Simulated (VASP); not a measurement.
# Ti (Fm-3m) in VASP: a series of runs

The runs below take Ti through single point, with LDA.

All numbers are computed with VASP 6.6.1; they aren't measurements. Logs are shortened: lines on timing, memory, paths and dates and some standing lists are left out, and cuts for length are marked.

### 1 The cell of the first run

It takes space group Fm-3m (No. 225, cubic). The conventional cell has a = 3.919 Å, b = 3.919 Å, c = 3.919 Å, α = 90.00°, β = 90.00°, γ = 90.00°. Ti (site symmetry m-3m) has 12 Ti at 2.77 Å within 3.7 Å.

This isn't the form of Ti at room conditions, which is hcp.

### 2 Single point, LDA, collinear spin (15.05 Å³/atom)

INCAR

```
SYSTEM = Ti
PREC = Accurate
ENCUT = 520
EDIFF = 1E-6
ISMEAR = 0
SIGMA = 0.15
LREAL = .FALSE.
LASPH = .TRUE.
NELM = 150
ALGO = Normal
ISIF = 2
LWAVE = .FALSE.
LCHARG = .FALSE.
ISPIN = 2
MAGMOM = 0.375
LORBIT = 11
NUPDOWN = 0.375
LMAXMIX = 4
GGA = CA
NBANDS = 16
```

KPOINTS

```
Automatic mesh
0
G
  22 22 22
  0 0 0
```

POSCAR

```
Ti
1.0
    0.0000000000      1.9596931354      1.9596931354
    1.9596931354      0.0000000000      1.9596931354
    1.9596931354      1.9596931354      0.0000000000
Ti
1
Direct
    0.0000000000      0.0000000000      0.0000000000
```

Potentials or basis: VASP PAW LDA potentials, release 64 (Ti_sv).

On the command line:

```
$ cat potpaw_LDA.64/Ti_sv/POTCAR > POTCAR
$ mpirun -np 1 vasp_std > vasp.out
```

OUTCAR:

```text
SYSTEM = Ti
   PREC = Accurate
   ENCUT = 520
   EDIFF = 1E-6
   ISMEAR = 0
   LREAL = .FALSE.
   LASPH = .TRUE.
   NELM = 150
   ISIF = 2
   ISPIN = 2
   LORBIT = 11
   NUPDOWN = 0.375
   GGA = CA

 ion  position               nearest neighbor table
   1  0.000  0.000  0.000-

  LATTYP: Found a face centered cubic cell.
 ALAT       =     3.9193862708

  Lattice vectors:

 A1 = (   0.0000000000,   1.9596931354,   1.9596931354)
 A2 = (   1.9596931354,   0.0000000000,   1.9596931354)
 A3 = (   1.9596931354,   1.9596931354,   0.0000000000)

Analysis of symmetry for initial positions (statically):
=====================================================================
 Subroutine PRICEL returns:
 Original cell was already a primitive cell.

 Routine SETGRP: Setting up the symmetry group for a
 face centered cubic supercell.

 Subroutine GETGRP returns: Found 48 space group operations
 (whereof 48 operations were pure point group operations)
 out of a pool of 48 trial point group operations.

The static configuration has the point symmetry O_h .

Analysis of symmetry for dynamics (positions and initial velocities):
=====================================================================
 Subroutine PRICEL returns:
 Original cell was already a primitive cell.

 Routine SETGRP: Setting up the symmetry group for a
 face centered cubic supercell.

 Subroutine GETGRP returns: Found 48 space group operations
 (whereof 48 operations were pure point group operations)
 out of a pool of 48 trial point group operations.

The dynamic configuration has the point symmetry O_h .

Analysis of structural, dynamic, and magnetic symmetry:
=====================================================================
 Subroutine PRICEL returns:
 Original cell was already a primitive cell.

 Routine SETGRP: Setting up the symmetry group for a
 face centered cubic supercell.

 Subroutine GETGRP returns: Found 48 space group operations
 (whereof 48 operations were pure point group operations)
 out of a pool of 48 trial point group operations.

The overall configuration has the point symmetry O_h .

 Subroutine INISYM returns: Found 48 space group operations
 (whereof 48 operations are pure point group operations),
 and found     1 'primitive' translations

----------------------------------------------------------------------------------------

                                     Primitive cell

  volume of cell :      15.0520
[... 96 lines left out ...]
   TEBEG  =    0.0;   TEEND  =   0.0 temperature during run
   PSTRESS=    0.0 pullay stress
   NELECT =      12.0000    total number of electrons
   NUPDOWN=       0.3750    fix difference up-down
   EMIN   =  10.00;   EMAX   =-10.00  energy-range for DOS
   EFERMI =   0.00;   METHOD = LEGACY
   ISMEAR =     0;   SIGMA  =   0.15  broadening in eV -4-tet -1-fermi 0-gaus
   EFERMI_NEDOS =   21; number of points for ismear=-14 and -15
   IALGO  =     38    algorithm
   IMIX   =      4    mixing-type and parameters
     AMIX     =   0.40;   BMIX     =  1.00
     AMIX_MAG =   1.60;   BMIX_MAG =  1.00
  volume/ion in A,a.u.               =      15.05       101.58
  Fermi-wavevector in a.u.,A,eV,Ry     =   1.517996  2.868596 31.352049  2.304311
  Thomas-Fermi vector in A             =   2.627176
   LORBIT       =     11    0 simple, 1 ext, 2 COOP (PROOUT), +10 PAW based schemes
   GGA     = CA    functional components
   LHFCALC =     F    Hartree Fock is set to
   AEXX    =    0.0000 exact exchange contribution
   IVDW    =     0    specifies the selected vdW correction
   LEPSILON=     F    determine dielectric tensor
   LRPA    =     F    only Hartree local field effects (RPA)
 spin polarized calculation
 Gauss-broadening in eV      SIGMA  =   0.15
  energy-cutoff  :      520.00
  volume of cell :       15.05
 maximum number of plane-waves:       419
 NGX is ok and might be reduce to    24

 number of electron      12.0000001 magnetization       0.3750000

 Free energy of the ion-electron system (eV)
  ---------------------------------------------------
  ext. energy  EPLUGINS =         0.00000000
  ---------------------------------------------------
  free energy    TOTEN  =        -8.45945663 eV

  energy without entropy =       -8.44318495  energy(sigma->0) =       -8.45132079

 E-fermi :   9.4660     XC(G=0): -12.4831

 val. band max:        9.7303304966   @ k =   0.5000   0.0909   0.0000
 cond. band min:       9.4663379481   @ k =  -0.2727   0.1364   0.0000
 fundamental gap:     -0.2639925485
 Fermi energy:         9.7362735564

 spin component 1

 k-point     1 :       0.0000    0.0000    0.0000
  band No.  band energies     occupation
      1     -46.3206      1.00000
      2     -22.3304      1.00000
      3     -22.3304      1.00000
      4     -22.3304      1.00000
      5       3.1608      1.00000
      6      10.3931      0.00000
[... 435 lines left out ...]
      5       6.5920      1.00000
      6      10.1028      0.00027
[... 8 lines left out ...]
     15      34.3381      0.00000
     16      34.4717      0.00000

 [... further k-points ...]

 spin component 2

 k-point     1 :       0.0000    0.0000    0.0000
  band No.  band energies     occupation
      1     -46.1019      1.00000
      2     -22.1125      1.00000
      3     -22.1125      1.00000
      4     -22.1125      1.00000
      5       3.4059      1.00000
      6      10.6422      0.00000
[... 435 lines left out ...]
      5       6.8515      1.00000
      6      10.3189      0.00000
[... 8 lines left out ...]
     15      34.5636      0.00000
     16      34.6987      0.00000

 [... further k-points ...]
[... 5 lines left out ...]
  --------------------------------------------------------------------------------------
  -------------------------------------------------------------------------------------
  Total        0.8340607      0.8340607      0.8340607      0.0000000      0.0000000     -0.0000000
  in kB       88.7797714     88.7797714     88.7797714      0.0000000      0.0000000     -0.0000000
  external PRESSURE =      88.7797714 kB  Pullay stress =       0.0000000 kB

 VOLUME and BASIS-vectors are now :
 -----------------------------------------------------------------------------
  energy-cutoff  :      520.00
  volume of cell :       15.05
      direct lattice vectors                 reciprocal lattice vectors
     0.000000000  1.959693135  1.959693135    -0.255141987  0.255141987  0.255141987
     1.959693135  0.000000000  1.959693135     0.255141987 -0.255141987  0.255141987
     1.959693135  1.959693135  0.000000000     0.255141987  0.255141987 -0.255141987

 POSITION                                       TOTAL-FORCE (eV/Angst)
 -----------------------------------------------------------------------------------
      0.00000      0.00000      0.00000         0.000000     -0.000000     -0.000000
 -----------------------------------------------------------------------------------
    total drift:                               -0.000000     -0.000000      0.000000

  FREE ENERGIE OF THE ION-ELECTRON SYSTEM (eV)
  ---------------------------------------------------
  free  energy   TOTEN  =        -8.4594566254 eV

  energy  without entropy=       -8.4431849520  energy(sigma->0) =       -8.45132079

 total charge

# of ion       s       p       d       tot
------------------------------------------
    1        2.281   6.140   2.053  10.474

 magnetization (x)

# of ion       s       p       d       tot
------------------------------------------
    1        0.004   0.030   0.238   0.272
```

stdout:

```text
POSCAR found type information on POSCAR Ti
 POSCAR found :  1 types and       1 ions
 scaLAPACK will be used
 LDA part: xc-table for (Slater(with rela. corr.)+CA(PZ))
 , standard interpolation
 POSCAR, INCAR and KPOINTS ok, starting setup
 FFT: planning ... GRIDC
 FFT: planning ... GRID_SOFT
 FFT: planning ... GRID
 WAVECAR not read
 entering main loop
```

Wall time 51 s (1 thread of Intel Xeon 6975P-C (Granite Rapids), shared host); peak memory 0.22 GiB.

What came out:

| Property | Result |
| --- | --- |
| Free energy | -8.4595 eV |
| Pressure | 8.9 GPa |
| Net moment | 0.38 μB per cell |
| Site moments | Ti +0.27 μB |
| Valence electrons inside the program's atomic spheres | Ti 10.47 |

Caveat: the cell stands under pressure; the total moment is fixed, so each spin has its own Fermi level and the state may be an excited one.

### 3 Single point, LDA, collinear spin (16.01 Å³/atom)

This run uses another cell than the first one, of 16.01 Å³/atom.

INCAR

```
SYSTEM = Ti
  PREC = Accurate
  ENCUT = 520
  EDIFF = 1E-6
  ISMEAR = 0
  SIGMA = 0.15
  LREAL = .FALSE.
  LASPH = .TRUE.
  NELM = 150
  ALGO = Fast
  ISIF = 2
  LWAVE = .FALSE.
  LCHARG = .FALSE.
  ISPIN = 2
  MAGMOM = 0.25
  LORBIT = 11
  NUPDOWN = 0.25
  LMAXMIX = 4
  GGA = CA
  NBANDS = 16
```

KPOINTS is that of step 2.

POSCAR

```
Ti
1.0
    0.0000000000      2.0005327171      2.0005327171
    2.0005327171      0.0000000000      2.0005327171
    2.0005327171      2.0005327171      0.0000000000
Ti
1
Direct
    0.0000000000      0.0000000000      0.0000000000
```

Potentials or basis: VASP PAW LDA potentials, release 64 (Ti_sv).

On the command line:

```
$ cat potpaw_LDA.64/Ti_sv/POTCAR > POTCAR
$ mpirun -np 1 vasp_std > vasp.out
```

It took 69 s on 1 thread of Intel Xeon 6975P-C (Granite Rapids), shared host; peak memory 0.23 GiB.

It converged, with:

| Property | Result |
| --- | --- |
| Free energy | -8.4987 eV |
| Pressure | 0.1 GPa |
| Net moment | 0.25 μB per cell |
| Site moments | Ti +0.18 μB |
| Valence electrons inside the program's atomic spheres | Ti 10.38 |

Caveat: the total moment is fixed, so each spin has its own Fermi level and the state may be an excited one.

### 4 Single point, LDA, collinear spin (16.01 Å³/atom)

This run uses another cell than the first one, of 16.01 Å³/atom.

INCAR

```
ALGO = Normal
EDIFF = 1E-6
ENCUT = 520
GGA = CA
ISIF = 2
ISMEAR = 0
ISPIN = 2
LASPH = True
LCHARG = False
LMAXMIX = 4
LORBIT = 11
LREAL = False
LWAVE = False
MAGMOM = 0.5
NBANDS = 16
NELM = 150
NUPDOWN = 0.5
PREC = Accurate
SIGMA = 0.15
```

KPOINTS

```
k-points
0
Gamma
  22 22 22
```

POSCAR is that of step 3.

Potentials or basis: VASP PAW LDA potentials, release 64 (Ti_sv).

On the command line:

```
$ cat potpaw_LDA.64/Ti_sv/POTCAR > POTCAR
$ mpirun -np 1 vasp_std > vasp.out
```

OUTCAR:

```text
EDIFF = 1E-6
   ENCUT = 520
   GGA = CA
   ISIF = 2
   ISMEAR = 0
   ISPIN = 2
   LASPH = True
   LORBIT = 11
   LREAL = False
   NELM = 150
   NUPDOWN = 0.5
   PREC = Accurate

 ion  position               nearest neighbor table
   1  0.000  0.000  0.000-

  LATTYP: Found a face centered cubic cell.
 ALAT       =     4.0010654342

  Lattice vectors:

 A1 = (   0.0000000000,   2.0005327171,   2.0005327171)
 A2 = (   2.0005327171,   0.0000000000,   2.0005327171)
 A3 = (   2.0005327171,   2.0005327171,   0.0000000000)

Analysis of symmetry for initial positions (statically):
=====================================================================
 Subroutine PRICEL returns:
 Original cell was already a primitive cell.

 Routine SETGRP: Setting up the symmetry group for a
 face centered cubic supercell.

 Subroutine GETGRP returns: Found 48 space group operations
 (whereof 48 operations were pure point group operations)
 out of a pool of 48 trial point group operations.

The static configuration has the point symmetry O_h .

Analysis of symmetry for dynamics (positions and initial velocities):
[... 186 lines left out ...]
      4     -23.2640      1.00000
      5       2.5221      1.00000
      6       9.6131      0.00000
[... 435 lines left out ...]
      5       5.9832      1.00000
      6       9.3145      0.00439
[... 8 lines left out ...]
     15      32.5107      0.00000
     16      32.6674      0.00000

 [... further k-points ...]

 spin component 2

 k-point     1 :       0.0000    0.0000    0.0000
  band No.  band energies     occupation
      1     -46.8584      1.00000
      2     -22.9769      1.00000
      3     -22.9769      1.00000
      4     -22.9769      1.00000
      5       2.8420      1.00000
      6       9.9407      0.00000
[... 435 lines left out ...]
      5       6.3226      1.00000
      6       9.5989      0.00000
[... 8 lines left out ...]
     15      32.8053      0.00000
     16      32.9641      0.00000

 [... further k-points ...]
[... 5 lines left out ...]
  --------------------------------------------------------------------------------------
  -------------------------------------------------------------------------------------
  Total        0.0897595      0.0897595      0.0897595      0.0000000     -0.0000000      0.0000000
  in kB        8.9809856      8.9809856      8.9809856      0.0000000     -0.0000000      0.0000000
  external PRESSURE =       8.9809856 kB  Pullay stress =       0.0000000 kB

 VOLUME and BASIS-vectors are now :
 -----------------------------------------------------------------------------
  energy-cutoff  :      520.00
  volume of cell :       16.01
      direct lattice vectors                 reciprocal lattice vectors
     0.000000000  2.000532717  2.000532717    -0.249933428  0.249933428  0.249933428
     2.000532717  0.000000000  2.000532717     0.249933428 -0.249933428  0.249933428
     2.000532717  2.000532717  0.000000000     0.249933428  0.249933428 -0.249933428

 POSITION                                       TOTAL-FORCE (eV/Angst)
 -----------------------------------------------------------------------------------
      0.00000      0.00000      0.00000         0.000000      0.000000      0.000000
 -----------------------------------------------------------------------------------
    total drift:                               -0.000000      0.000000      0.000000

  FREE ENERGIE OF THE ION-ELECTRON SYSTEM (eV)
  ---------------------------------------------------
  free  energy   TOTEN  =        -8.4695697990 eV

  energy  without entropy=       -8.4518941521  energy(sigma->0) =       -8.46073198

 total charge

# of ion       s       p       d       tot
------------------------------------------
    1        2.267   6.129   1.990  10.387

 magnetization (x)

# of ion       s       p       d       tot
------------------------------------------
    1        0.004   0.038   0.313   0.355
```

OSZICAR:

```text
N       E                     dE             d eps       ncg     rms          rms(c)
DAV:   1     0.883787604472E+02    0.88379E+02   -0.56397E+03 21176   0.868E+02
DAV:   2    -0.546295761405E+01   -0.93842E+02   -0.89574E+02 23528   0.249E+02
DAV:   3    -0.927718944149E+01   -0.38142E+01   -0.37934E+01 23944   0.509E+01
DAV:   4    -0.935167969669E+01   -0.74490E-01   -0.74458E-01 25688   0.649E+00
DAV:   5    -0.935322155555E+01   -0.15419E-02   -0.15418E-02 24328   0.798E-01    0.888E+00
DAV:   6    -0.847131212024E+01    0.88191E+00   -0.98936E-01 22376   0.149E+01    0.254E+00
DAV:   7    -0.845897314507E+01    0.12339E-01   -0.10407E-01 27952   0.300E+00    0.138E+00
DAV:   8    -0.846505963109E+01   -0.60865E-02   -0.27192E-02 21216   0.172E+00    0.759E-01
DAV:   9    -0.846938504899E+01   -0.43254E-02   -0.70386E-03 23368   0.686E-01    0.160E-01
DAV:  10    -0.846954008086E+01   -0.15503E-03   -0.41276E-04 26432   0.162E-01    0.583E-02
DAV:  11    -0.846957424568E+01   -0.34165E-04   -0.10110E-04 22032   0.746E-02    0.194E-02
DAV:  12    -0.846957093877E+01    0.33069E-05   -0.17036E-05 24368   0.317E-02    0.673E-03
DAV:  13    -0.846956966589E+01    0.12729E-05   -0.10007E-06 20808   0.832E-03    0.213E-03
DAV:  14    -0.846956979897E+01   -0.13308E-06   -0.18447E-07 14560   0.270E-03
   1 F= -.84695698E+01 E0= -.84607320E+01  d E =-.176756E-01  mag=     0.5000
```

Run time: 53 s. Hardware: 1 thread of Intel Xeon 6975P-C (Granite Rapids), shared host; peak memory 0.23 GiB.

Results:

- Free energy: -8.4696 eV
- Pressure: 0.9 GPa
- Net moment: 0.50 μB per cell
- Site moments: Ti +0.35 μB
- Valence electrons inside the program's atomic spheres: Ti 10.39

Caveat: the total moment is fixed, so each spin has its own Fermi level and the state may be an excited one.

### 5 Summary

| fixed moment (μB) | cell | pressure (GPa) | moment (μB) |
| --- | --- | --- | --- |
| 0.375 | a = 2.771 Å, angles 60.0°, 1 atom | 8.9 | 0.38 |
| 0.25 | a = 2.829 Å, angles 60.0°, 1 atom | 0.1 | 0.25 |
| 0.5 | a = 2.829 Å, angles 60.0°, 1 atom | 0.9 | 0.50 |

Alike in all rows: task single point; level LDA; potentials or basis VASP PAW LDA potentials, release 64 (Ti_sv); spin collinear; k mesh 22 × 22 × 22; cutoff (eV) 520; smearing gaussian 0.15 eV.

Caveats: the total moment is fixed, so each spin has its own Fermi level and the state may be an excited one; the cell stands under pressure (at least some runs).

Total energies depend on the potentials used, so only differences within one code and one set of settings carry meaning.
